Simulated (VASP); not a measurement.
Runs of VASP 6.6.1 on CdF2. The structure is that of space group Fm-3m (No. 225), or close to it. The cells are those of the table. 

```tsv
cell	k mesh	smearing	gap on the mesh (eV)	pressure (GPa)
a = 3.780 Å, angles 60.0°, 3 atoms	8 × 8 × 8	gaussian 0.02 eV	2.88	(b)
a = 3.835 Å, angles 60.0°, 3 atoms	6 × 6 × 6	gaussian 0.05 eV	(c)	-6.8
a = 3.753 Å, angles 60.0°, 3 atoms	6 × 6 × 6	gaussian 0.05 eV	2.98	(a)
a = 3.746 Å, angles 60.0°, 3 atoms	6 × 6 × 6	gaussian 0.05 eV	3.00	1.1
a = 3.698 Å, angles 60.0°, 3 atoms	8 × 8 × 8	gaussian 0.02 eV	3.11	6.7
```

Alike in all rows: task single point; level LDA; potentials or basis VASP PAW LDA potentials, release 64 (Cd, F); no spin polarisation; cutoff (eV) 600.

Problem. Fill in the values left out.

Solution. (a) 0.3; (b) -2.4; (c) 2.75.

Caveats: the cell stands under tension (at least some runs); the cell stands under pressure (at least some runs).

A k mesh can miss the band edges, and the runs leave out spin-orbit coupling on Cd.

Timing: 5 timed runs behind this (LDA single point; inputs of 3 atoms) took 11 to 30 s of wall time each (median 23 s), on one MPI rank of Intel Xeon (Emerald Rapids) or Intel Xeon 8481C. Launch command: `mpirun -np 1 vasp_std > vasp.out`. The hosts were shared, so the times are rough.
